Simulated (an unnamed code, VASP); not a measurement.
# One calculation of Al5Si, two programs

```
Al Si
1.0
     2.85749    0.00000    0.00000
     0.00000    2.85749    0.00000
     0.00000    0.00000   26.10270
Al Si
5 1
Direct
  0.25000 0.25000 0.30463
  0.75000 0.75000 0.38347
  0.75000 0.75000 0.53874
  0.25000 0.25000 0.61653
  0.75000 0.75000 0.69537
  0.25000 0.25000 0.46126
```

Alike in both runs: task single point; functional PBE; k mesh 14 × 14 × 1; occupations fermi-dirac, width 0.08 eV; no spin polarisation.

```csv
,VASP,unnamed code
version,VASP 6.6.1,unnamed code
potentials or method,"VASP PAW PBE potentials, release 64 (Al, Si), cutoff 520 eV","all-electron LAPW, scalar-relativistic"
```

|  | VASP | unnamed code | unnamed code less VASP |
| --- | --- | --- | --- |
| rms of the force components (eV/Å) | 0.084 | 0.084 | -0.0005 |

The unnamed code ran all-electron here, and VASP with PAW potentials.

How long it took:

- unnamed code: 32 s of wall time on 2 threads of an Arm Neoverse V1, started by `dft run input.yaml --threads 2 --pin off --max-ram 4096MiB --backend cpu --events-out ev --progress --plain --runs-dir out`.

Each time is that of a single run on a host shared with other jobs, which can slow it. A time includes anything else that the run computed. The unnamed code was a development build. These times show the scale of the cost.
